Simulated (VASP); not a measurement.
Input of a VASP 6.6.1 run:

Contents of INCAR:

```
SYSTEM = SnTe2
ALGO     = Normal         ! electronic algorithm
EDIFF    = 1E-6           ! SCF threshold, eV
ENCUT    = 520            ! plane-wave cutoff, eV
GGA      = PE             ! functional
ISIF     = 2              ! what is computed and relaxed
ISMEAR   = -1             ! smearing method
LASPH    = .True.         ! aspherical terms in the spheres
LCHARG   = .False.        ! write CHGCAR
LREAL    = .False.        ! projectors in reciprocal space
LWAVE    = .False.        ! write WAVECAR
NBANDS   = 35             ! bands
NELM     = 80             ! most SCF steps
PREC     = Accurate       ! precision mode
SIGMA    = 0.02           ! smearing width, eV
```

KPOINTS

```
k-points
0
Gamma
  4 4 6
  0 0 0
```

POSCAR

```
SnTe2
1.0
    7.0065167975      0.0000000000      0.0000000000
    0.0000000000      7.0065167975      0.0000000000
    0.0000000000      0.0000000000      4.4752094923
Sn Te
2 4
Direct
    0.0000000000      0.0000000000      0.0000000000
    0.5000000000      0.5000000000      0.5000000000
    0.3018958957      0.3018958957      0.0000000000
    0.1981041043      0.8018958957      0.5000000000
    0.8018958957      0.1981041043      0.5000000000
    0.6981041043      0.6981041043      0.0000000000
```

Potentials or basis: VASP PAW PBE potentials, release 64 (Sn_d, Te).

The run is started by

```console
$ cat potpaw_PBE.64/Sn_d/POTCAR potpaw_PBE.64/Te/POTCAR > POTCAR
$ mpirun -np 1 vasp_std > vasp.out
```

(1) Estimate the band gap on the k mesh.

(2) Predict the largest force.

(3) Predict the pressure.

## Answers

(1) zero (bands 26 and 27 overlap by 0.08 eV).

(2) 0.004 eV/Å.

(3) 0.0 GPa.

Caveat: the structure was generated, so it needn't be the stable form of SnTe2; semilocal functionals underestimate gaps, and a narrow one can read as zero; spin-orbit coupling is left out, which moves the levels of the heavy elements.

Timing: a run of the PBE single point behind this (6 atoms in its input) needed 94 s of wall time on one MPI rank of Intel Xeon 6975P-C (Granite Rapids). The host was shared with other jobs, which can slow a run.
